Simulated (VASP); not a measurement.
Here is a VASP 6.6.1 calculation.

File INCAR:

```
PREC = Accurate ; ENCUT = 600
EDIFF = 1E-6 ; ISMEAR = 0
SIGMA = 0.15 ; LREAL = F
LASPH = T ; NELM = 120
ALGO = Normal ; ISIF = 2
LWAVE = F ; LCHARG = T
GGA = PE ; LELF = T
LVHAR = T ; NBANDS = 18
GGA_COMPAT = F
```

Contents of KPOINTS:

```
regular mesh
0
Gamma
  5 5 5
```

Contents of POSCAR:

```
HfH3F
1.0
   -1.6746456077      1.6746456077      3.4976931364
    1.6746456077     -1.6746456077      3.4976931364
    1.6746456077      1.6746456077     -3.4976931364
Hf H F
1 3 1
Direct
    0.0000000000      0.0000000000      0.0000000000
    0.4416290269      0.4416290269      0.0000000000
    0.5583709731      0.5583709731      0.0000000000
    0.7500000000      0.2500000000      0.5000000000
    0.2500000000      0.7500000000      0.5000000000
```

Potentials or basis: VASP PAW PBE potentials, release 64 (Hf_pv, H, F).

Command:

```bash
$ cat potpaw_PBE.64/Hf_pv/POTCAR potpaw_PBE.64/H/POTCAR potpaw_PBE.64/F/POTCAR > POTCAR
$ mpirun -np 1 vasp_std > vasp.out
```

(1) Predict the pressure.

(2) What does it give for the band gap on the k mesh?

Results:

(1) -1.8 GPa.

(2) zero (bands 10 and 11 overlap by 0.86 eV).

Caveat: the k points lie up to 0.42 Å⁻¹ apart, too coarse for converged energies and pressures of a metal; spin-orbit coupling is left out, which moves the levels of the heavy elements.

Timing: the PBE single point behind this (5 atoms in its input) took 17 s on one MPI rank of AMD EPYC 9R45 (Zen 5). The host was shared with other jobs, which can slow a run.
